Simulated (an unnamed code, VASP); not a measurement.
# Two plane-wave programs on PdPt2Se3

```
CELL_PARAMETERS angstrom
4.00435 0.00000 0.00000
-2.00218 3.46787 0.00000
0.00000 0.00000 9.72355
ATOMIC_POSITIONS crystal
Pd 0.00000 0.00000 0.00000
Pt 0.33333 0.66667 0.67351
Pt 0.66667 0.33333 0.32649
Se 0.33333 0.66667 0.15392
Se 0.66667 0.33333 0.84608
Se 0.00000 0.00000 0.50000
```

Change from the starting cell: species swapped into the Mn2NiO3 type (P-3m1, No. 164).

Alike in both runs: task relaxation of cell and atoms; functional PBE; k mesh 6 × 6 × 2; occupations gaussian, width 0.1 eV; no spin polarisation.

|  | VASP | unnamed code |
| --- | --- | --- |
| version | VASP 6.6.1 | unnamed code |
| potentials or method | VASP PAW PBE potentials, release 64 (Pd, Pt, Se), cutoff 600 eV | scalar-relativistic, plane waves, PAW |
| valence electrons in the cell | 48 | 102 |

|  | VASP | unnamed code | unnamed code less VASP |
| --- | --- | --- | --- |
| gap on the k mesh at the Fermi level, each at its own relaxed structure (eV) | none | none | - |
| relaxed volume (Å³/atom) | 18.68 | 18.68 | 0.000 |
| relaxed cell length with the largest relative difference (Å) | 9.113 | 9.175 | +0.0621 |

A gap of «none» marks a metal or a gap that the smearing closes. VASP's potentials hold 48 valence electrons a cell and the unnamed code's 102, so a difference there can come from the potentials and not from the codes.

Spin-orbit coupling is off throughout. Noted on VASP's run: the volume moved by over 15 %.

Time and hardware:

- unnamed code: 47 s of wall time on 1 thread of an Intel Xeon at 2.7 GHz, started by `dft run input.yaml --threads 1 --pin off --max-ram 2560MiB --backend cpu --events-out ev --progress --plain --runs-dir out`.

Each time is that of a single run on a shared host, so it is rough. The unnamed code's time covers its whole relaxation, of 6 steps. The unnamed code was a development build.
